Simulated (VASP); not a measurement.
A run of VASP 6.6.1:

The input POSCAR:

```
HF
1.0
    2.2780462558      0.0000000000      0.0000000000
    0.0000000000      2.2780462558      0.0000000000
    0.0000000000      0.0000000000      2.2780462558
H F
1 1
Direct
    0.0000000000      0.0000000000      0.0000000000
    0.5000000000      0.5000000000      0.5000000000
```

Contents of INCAR.step1:

```
SYSTEM = HF
PREC = Accurate ; ENCUT = 660
ISMEAR = -1 ; SIGMA = 0.03
LREAL = .False. ; LASPH = .True.
NELM = 120 ; GGA = PE
ALGO = Normal ; EDIFF = 1E-5
LWAVE = .True. ; LCHARG = .False.
GGA_COMPAT = .False. ; IBRION = 2
ISIF = 3 ; EDIFFG = -0.005
NELMIN = 4 ; NSW = 100
```

INCAR.step2

```
SYSTEM = HF
PREC = Accurate ; ENCUT = 660
EDIFF = 1E-7 ; ISMEAR = -1
SIGMA = 0.03 ; LREAL = .False.
LASPH = .True. ; NELM = 120
ALGO = Normal ; ISIF = 3
LWAVE = .False. ; LCHARG = .False.
METAGGA = R2SCAN ; LMIXTAU = .True.
LUSE_VDW = .True. ; IVDW_NL = 2
BPARAM = 11.95 ; CPARAM = 0.0093
IBRION = 2 ; NSW = 100
EDIFFG = -0.01 ; ISTART = 1
GGA_COMPAT = .False. ; NELMIN = 4
```

File KPOINTS:

```
regular mesh
0
Gamma
  10 10 10
  0 0 0
```

Potentials or basis: VASP PAW PBE potentials, release 64 (H, F).

Run with:

```sh
$ cat potpaw_PBE.64/H/POTCAR potpaw_PBE.64/F/POTCAR > POTCAR
$ cp INCAR.step1 INCAR
$ mpirun -np 1 vasp_std > vasp.out
$ cp INCAR.step2 INCAR
$ mpirun -np 1 vasp_std > vasp.out
```

Hardware: 1 thread of Intel Xeon 8481C (shared host).

Task: How long does it take, and how much memory?

Result: It took 67 s on 1 thread of Intel Xeon 8481C (shared host), peak memory 0.17 GiB. Counts: k points 56, ion steps 2.
